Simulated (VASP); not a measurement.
Here is a VASP 6.6.1 calculation.

The input INCAR:

```
SYSTEM = Hf2Pd2Se2Br2O3
PREC = Accurate ; ENCUT = 520
EDIFF = 1E-6 ; ISMEAR = -1
SIGMA = 0.05 ; LREAL = .False.
LASPH = .True. ; NELM = 80
ALGO = Normal ; ISIF = 2
LWAVE = .False. ; LCHARG = .False.
GGA = RP ; NBANDS = 53
```

KPOINTS

```
regular mesh
0
Gamma
  6 6 6
  0 0 0
```

Contents of POSCAR:

```
Hf2Pd2Se2Br2O3
1.0
   -1.9098115187      2.7485948614     12.3203826416
    1.9098115187     -2.7485948614     12.3203826416
    1.9098115187      2.7485948614    -12.3203826416
Hf Pd Se Br O
2 2 2 2 3
Direct
    0.9208357259      0.9208357259      0.0000000000
    0.0791642741      0.0791642741      0.0000000000
    0.6815334404      0.6815334404      0.0000000000
    0.3184665596      0.3184665596      0.0000000000
    0.6156720444      0.1156720444      0.5000000000
    0.3843279556      0.8843279556      0.5000000000
    0.7856148128      0.7856148128      0.0000000000
    0.2143851872      0.2143851872      0.0000000000
    0.9019529424      0.4019529424      0.5000000000
    0.0980470576      0.5980470576      0.5000000000
    0.0000000000      0.0000000000      0.0000000000
```

Potentials or basis: VASP PAW PBE potentials, release 64 (Hf_pv, Pd, Se, Br, O).

Launch:

```console
$ cat potpaw_PBE.64/Hf_pv/POTCAR potpaw_PBE.64/Pd/POTCAR potpaw_PBE.64/Se/POTCAR potpaw_PBE.64/Br/POTCAR potpaw_PBE.64/O/POTCAR > POTCAR
$ mpirun -np 1 vasp_std > vasp.out
```

Problem. What does it give for the band gap on the k mesh?

Solution. Zero (bands 42 and 43 overlap by 0.09 eV).

Problem. Estimate the pressure.

Solution. -0.5 GPa.

Problem. Predict the largest force.

Solution. 0.083 eV/Å.

Stress tensor (GPa, compression positive):
```
-0.70  0.00  0.00
 0.00 -0.24  0.00
 0.00  0.00 -0.56
```

Caveat: the PAW data sets were made with another functional, which shifts forces and pressure a little; spin-orbit coupling is left out, which moves the levels of the heavy elements.

The RPBE single point behind this (11 atoms in its input) took 94 min of wall time on one MPI rank of Intel Xeon Platinum 8259CL (Skylake/Cascade Lake). The host was shared with other jobs.
